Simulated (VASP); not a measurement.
# Ag (P6_3/mmc) in VASP: elastic constants with PBEsol

Aim: the elastic constants of Ag with PBEsol.

Everything below comes from runs of VASP 6.6.1. Logs are shortened: lines on timing, memory, paths and dates and some standing lists are left out, and cuts for length are marked.

## 1. The cell of the first run

It takes space group P6_3/mmc (No. 194, hexagonal). The conventional cell has a = 2.775 Å, b = 2.775 Å, c = 4.545 Å, α = 90.00°, β = 90.00°, γ = 120.00°. Within 3.7 Å of Ag (site symmetry -6m2) lie 12 Ag at 2.77 to 2.78 Å.

This isn't the form of Ag at room conditions, which is fcc.

## 2. Elastic constants, PBEsol

INCAR

```
SYSTEM = Ag
PREC = Accurate
ENCUT = 600
EDIFF = 1E-8
ISMEAR = -1
SIGMA = 0.1
LREAL = .FALSE.
LASPH = .TRUE.
NELM = 80
ALGO = Normal
ISIF = 3
LWAVE = .FALSE.
LCHARG = .TRUE.
GGA = PS
IBRION = 6
NFREE = 2
POTIM = 0.015
NSW = 1
```

KPOINTS

```
regular mesh
0
G
  18 18 10
  0 0 0
```

POSCAR

```
Ag
1.0
    2.7748487429      0.0000000000      0.0000000000
   -1.3874243715      2.4030895030      0.0000000000
    0.0000000000      0.0000000000      4.5445638410
Ag
2
Direct
    0.3333333333      0.6666666667      0.2500000000
    0.6666666667      0.3333333333      0.7500000000
```

Potentials or basis: VASP PAW PBE potentials, release 64 (Ag).

Launch:

```sh
$ cat potpaw_PBE.64/Ag/POTCAR > POTCAR
$ mpirun -np 1 vasp_std > vasp.out
```

OUTCAR:

```text
SYSTEM = Ag
   PREC = Accurate
   ENCUT = 600
   EDIFF = 1E-8
   ISMEAR = -1
   LREAL = .FALSE.
   LASPH = .TRUE.
   NELM = 80
   ISIF = 3
   GGA = PS
   IBRION = 6
   NFREE = 2
   POTIM = 0.015
   NSW = 1

 ion  position               nearest neighbor table
   1  0.333  0.667  0.250-   2 2.78   2 2.78   2 2.78   2 2.78   2 2.78   2 2.78
   2  0.667  0.333  0.750-   1 2.78   1 2.78   1 2.78   1 2.78   1 2.78   1 2.78

  LATTYP: Found a hexagonal cell.
 ALAT       =     2.7748487429
 C/A-ratio  =     1.6377699335

  Lattice vectors:

 A1 = (   2.7748487429,   0.0000000000,   0.0000000000)
 A2 = (  -1.3874243715,   2.4030895030,   0.0000000000)
 A3 = (   0.0000000000,   0.0000000000,   4.5445638410)

Analysis of symmetry for initial positions (statically):
=====================================================================
 Subroutine PRICEL returns:
 Original cell was already a primitive cell.

 Routine SETGRP: Setting up the symmetry group for a
 hexagonal supercell.

 Subroutine GETGRP returns: Found 24 space group operations
 (whereof 12 operations were pure point group operations)
 out of a pool of 24 trial point group operations.

The static configuration has the point symmetry D_3d.
 The point group associated with its full space group is D_6h.

Analysis of symmetry for dynamics (positions and initial velocities):
=====================================================================
 Subroutine PRICEL returns:
 Original cell was already a primitive cell.

 Routine SETGRP: Setting up the symmetry group for a
 hexagonal supercell.

 Subroutine GETGRP returns: Found 24 space group operations
 (whereof 12 operations were pure point group operations)
 out of a pool of 24 trial point group operations.

The dynamic configuration has the point symmetry D_3d.
 The point group associated with its full space group is D_6h.

 Subroutine INISYM returns: Found 24 space group operations
 (whereof 12 operations are pure point group operations),
 and found     1 'primitive' translations

----------------------------------------------------------------------------------------

                                     Primitive cell

  volume of cell :      30.3041

  direct lattice vectors                    reciprocal lattice vectors
     2.774848743  0.000000000  0.000000000     0.360380004  0.208065492  0.000000000
    -1.387424372  2.403089503  0.000000000     0.000000000  0.416130984  0.000000000
     0.000000000  0.000000000  4.544563841     0.000000000  0.000000000  0.220043119

  length of vectors
     2.774848743  2.774848743  4.544563841     0.416130984  0.416130984  0.220043119

  position of ions in fractional coordinates (direct lattice)
     0.333333333  0.666666667  0.250000000
     0.666666667  0.333333333  0.750000000

  ion indices of the primitive-cell ions
   primitive index   ion index
                 1           1
                 2           2

----------------------------------------------------------------------------------------

 KPOINTS: regular mesh

Automatic generation of k-mesh.
 Grid dimensions read from file:
 generate k-points for:   18   18   10

 Generating k-lattice:

  Cartesian coordinates                     Fractional coordinates (reciprocal lattice)
     0.020021111  0.011559194  0.000000000     0.055555556  0.000000000  0.000000000
     0.000000000  0.023118388  0.000000000     0.000000000  0.055555556  0.000000000
     0.000000000  0.000000000  0.022004312     0.000000000  0.000000000  0.100000000

  Length of vectors
     0.023118388  0.023118388  0.022004312

  Shift w.r.t. Gamma in fractional coordinates (k-lattice)
     0.000000000  0.000000000  0.000000000

 Subroutine IBZKPT returns following result:
 ===========================================

 Found    222 irreducible k-points:

 Following reciprocal coordinates:
            Coordinates               Weight
  0.000000  0.000000  0.000000      1.000000
  0.055556 -0.000000  0.000000      6.000000
  0.111111 -0.000000  0.000000      6.000000
  0.166667 -0.000000  0.000000      6.000000
  0.222222 -0.000000  0.000000      6.000000
  0.277778  0.000000  0.000000      6.000000
[... 16 lines left out ...]
  0.333333  0.111111  0.000000     12.000000
  0.388889  0.111111  0.000000     12.000000
 [... further k-points ...]
   k-points           NKPTS =    222   k-points in BZ     NKDIM =    222   number of bands    NBANDS=     15
[... 47 lines left out ...]
   LRPA    =     F    only Hartree local field effects (RPA)
 finite differences with symmetry
 non-spin polarized calculation
  energy-cutoff  :      600.00
  volume of cell :       30.30
 maximum number of plane-waves:      1038
 NGX is ok and might be reduce to    24
   NGX = 11   NGY = 11   NGZ = 19

--------------------------------------- Ionic step        1  -------------------------------------------

 number of electron      21.9999995 magnetization

 Free energy of the ion-electron system (eV)
  ---------------------------------------------------
  ext. energy  EPLUGINS =         0.00000000
  ---------------------------------------------------
  free energy    TOTEN  =        -6.48927025 eV

  energy without entropy =       -6.46851312  energy(sigma->0) =       -6.47889169

------------------------ aborting loop because EDIFF is reached ----------------------------------------

  FORCE on cell =-STRESS in cart. coord.  units (eV):
  Direction    XX          YY          ZZ          XY          YZ          ZX
  --------------------------------------------------------------------------------------
  -------------------------------------------------------------------------------------
  Total        2.7657796      2.7657796      2.7609103     -0.0000000      0.0000000      0.0000000
  in kB      146.2267035    146.2267035    145.9692599     -0.0000000      0.0000000      0.0000000
  external PRESSURE =     146.1408890 kB  Pullay stress =       0.0000000 kB
[... 89 lines left out ...]
  FREE ENERGIE OF THE ION-ELECTRON SYSTEM (eV)
  ---------------------------------------------------
  free  energy   TOTEN  =        -6.4415289594 eV

  energy  without entropy=       -6.4204543777  energy(sigma->0) =       -6.43099167

 E-fermi :  10.2098     XC(G=0): -13.2240

 val. band max:       10.1836498534   @ k =   0.3333   0.1667   0.3000
 cond. band min:      10.2232852131   @ k =   0.5000  -0.0000   0.1000
 fundamental gap:      0.0396353597
 Fermi energy:        10.2097946043

 k-point     1 :       0.0000    0.0000    0.0000
  band No.  band energies     occupation
      1       1.3549      2.00000
      2       2.9123      2.00000
      3       4.9728      2.00000
      4       5.0222      2.00000
      5       5.0222      2.00000
      6       5.3459      2.00000
      7       5.3459      2.00000
      8       5.7220      2.00000
      9       5.7220      2.00000
     10       7.0644      2.00000
     11       7.0644      2.00000
     12       9.4901      1.99850
     13      14.7856      0.00000
     14      26.0525      0.00000
[... 403 lines left out ...]
      4       4.8177      2.00000
      5       5.3087      2.00000
      6       5.5151      2.00000
      7       5.5840      2.00000
      8       7.0389      2.00000
      9       7.2292      2.00000
     10       7.2653      2.00000
     11       9.8613      1.94051
     12      13.3725      0.00000
     13      17.6735      0.00000
     14      17.9466      0.00000
     15      19.7908      0.00000

 [... further k-points ...]

[... ionic steps 4 to 14 ...]

--------------------------------------- Ionic step       15  -------------------------------------------

 number of electron      21.9999995 magnetization

------------------------ aborting loop because EDIFF is reached ----------------------------------------
[... 67 lines left out ...]
--------------------------------------- Ionic step       17  -------------------------------------------

 number of electron      21.9999998 magnetization

 Free energy of the ion-electron system (eV)
  ---------------------------------------------------
  ext. energy  EPLUGINS =         0.00000000
  ---------------------------------------------------
  free energy    TOTEN  =        -6.48815071 eV

  energy without entropy =       -6.46740559  energy(sigma->0) =       -6.47777815

 E-fermi :   9.9695     XC(G=0): -13.1300

 val. band max:        9.9477142636   @ k =   0.0000   0.2778   0.3000
 cond. band min:       9.9766965969   @ k =   0.3333   0.1667   0.3000
 fundamental gap:      0.0289823333
 Fermi energy:         9.9695463306

 k-point     1 :       0.0000    0.0000    0.0000
  band No.  band energies     occupation
      1       1.2369      2.00000
      2       2.7737      2.00000
      3       4.7183      2.00000
      4       4.8436      2.00000
      5       4.8436      2.00000
      6       5.1405      2.00000
      7       5.1405      2.00000
      8       5.5924      2.00000
      9       5.5924      2.00000
     10       6.8329      2.00000
     11       6.8329      2.00000
     12       9.1631      1.99937
     13      14.2229      0.00000
     14      25.8973      0.00000
[... 444 lines left out ...]
  FREE ENERGIE OF THE ION-ELECTRON SYSTEM (eV)
  ---------------------------------------------------
  free  energy   TOTEN  =        -6.4881507075 eV

  energy  without entropy=       -6.4674055867  energy(sigma->0) =       -6.47777815

 INTERNAL STRAIN TENSORS FROM STRAINED CELLS
 ============================================

 INTERNAL STRAIN TENSOR FOR ION    1 for displacements in x,y,z  (eV/Angst):
          X           Y           Z          XY          YZ          ZX
  --------------------------------------------------------------------------------
  x     0.00000    -0.00000    -0.00000    -2.06939    -0.00000    -0.00000
  y    -2.04956     2.01696    -0.00000    -0.00001     0.00003     0.00004
  z    -0.00000    -0.00000     0.00000    -0.00000     0.00980     0.00000

 INTERNAL STRAIN TENSORS FROM DISPLACED ATOMS
 ============================================

 INTERNAL STRAIN TENSOR FOR ION    1 for displacements in x,y,z  (eV/Angst):
          X           Y           Z          XY          YZ          ZX
  --------------------------------------------------------------------------------
  x     0.00000    -0.00000     0.00000    -2.02029     0.00000     0.00000
  y    -2.02029     2.02029    -0.00000    -0.00000     0.00000     0.00000
  z    -0.00000    -0.00000     0.00000    -0.00000     0.00000     0.00000

 INTERNAL STRAIN TENSOR FOR ION    2 for displacements in x,y,z  (eV/Angst):
          X           Y           Z          XY          YZ          ZX
  --------------------------------------------------------------------------------
  x    -0.00000     0.00000    -0.00000     2.02029     0.00000     0.00000
  y     2.02029    -2.02029     0.00000     0.00000     0.00000     0.00000
  z     0.00000     0.00000    -0.00000     0.00000     0.00000     0.00000

 Eigenvectors and eigenvalues of the dynamical matrix
 ----------------------------------------------------

   1 f  =    6.718708 THz    42.214889 2PiTHz  224.111986 cm-1    27.786332 meV
             X         Y         Z           dx          dy          dz
     -0.000000  1.602060  1.136141     0.000000    0.000000    0.707107
      1.387424  0.801030  3.408423    -0.000000    0.000000   -0.707107
[... 16 lines left out ...]
   5 f  =    0.000000 THz     0.000000 2PiTHz    0.000000 cm-1     0.000000 meV
             X         Y         Z           dx          dy          dz
     -0.000000  1.602060  1.136141     0.000000    0.000000    0.707107
      1.387424  0.801030  3.408423    -0.000000    0.000000    0.707107

   6 f/i=    0.000000 THz     0.000000 2PiTHz    0.000001 cm-1     0.000000 meV
             X         Y         Z           dx          dy          dz
     -0.000000  1.602060  1.136141     0.408139    0.577427    0.000000
      1.387424  0.801030  3.408423     0.408139    0.577427    0.000000

--------------------------------------------------------------------------------------------------------

 ELASTIC MODULI CONTR FROM IONIC RELAXATION (kBar)
 Direction    XX          YY          ZZ          XY          YZ          ZX
 --------------------------------------------------------------------------------
 XX        -148.1012    148.1012     -0.0000      0.0000      0.0000      0.0000
 YY         148.1012   -148.1012      0.0000      0.0000      0.0000      0.0000
 ZZ          -0.0000      0.0000     -0.0000      0.0000      0.0000      0.0000
 XY           0.0000      0.0000      0.0000   -148.1012      0.0000      0.0000
 YZ           0.0000      0.0000      0.0000      0.0000      0.0000      0.0000
 ZX           0.0000      0.0000      0.0000      0.0000      0.0000      0.0000
 --------------------------------------------------------------------------------

 TOTAL ELASTIC MODULI (kBar)
 Direction    XX          YY          ZZ          XY          YZ          ZX
 --------------------------------------------------------------------------------
 XX        2538.4133   1692.4457   1218.6842     -0.0000      0.0000      0.0000
 YY        1692.4457   2538.4133   1218.6842     -0.0000      0.0000     -0.0000
 ZZ        1218.6842   1218.6842   2985.2539     -0.0000      0.0000      0.0000
 XY          -0.0000     -0.0000     -0.0000    422.9838      0.0000      0.0000
 YZ           0.0000      0.0000      0.0000      0.0000    395.1508     -0.0000
 ZX           0.0000      0.0000      0.0000      0.0000     -0.0000    395.1508
 --------------------------------------------------------------------------------
```

It took 56 min on 1 thread of Oxide Virtual Turin-like, shared host; peak memory 0.86 GiB.

Results:

| Quantity | Value |
| --- | --- |
| Voigt bulk modulus | 196 GPa |
| Highest phonon frequency at Γ | 224 cm⁻¹ |

Phonon frequencies in cm⁻¹ (negative: imaginary):
| q point | frequencies |
| --- | --- |
| (0.000, 0.000, 0.000) | 0 0 0 86 86 224 |

Elastic tensor in Voigt notation (GPa, in the Cartesian axes of the cell as first typed):
```
268 184 136   0   0   0
184 268 136   0   0   0
136 136 313   0   0   0
  0   0   0  40   0   0
  0   0   0   0  40   0
  0   0   0   0   0  42
```

Clamped-ion elastic tensor (GPa):
```
283 169 136   0   0   0
169 283 136   0   0   0
136 136 313   0   0   0
  0   0   0  40   0   0
  0   0   0   0  40   0
  0   0   0   0   0  57
```

Note on the elastic constants: the cell is under a pressure of 14.6 GPa, the mean of the first three numbers on OUTCAR's first "in kB" line. By convention, VASP's IBRION = 6 tables give the curvature of the energy in logarithmic strain, while the moduli and stability follow from the slopes of stress against strain. In a stressed cell the two differ by the pressure in the nine constants of the upper-left block (C11, C12, …, C33). So 14.6 GPa was added to those nine, and the others, such as C44, are unchanged. That makes C11 268 GPa in place of 254, and the Voigt bulk modulus 196 GPa in place of 181. The table in the OUTCAR excerpt is as VASP printed it.

Caveat: the cell is under stress, which shifts elastic constants; the PAW data sets were made with another functional, which shifts forces and pressure a little.
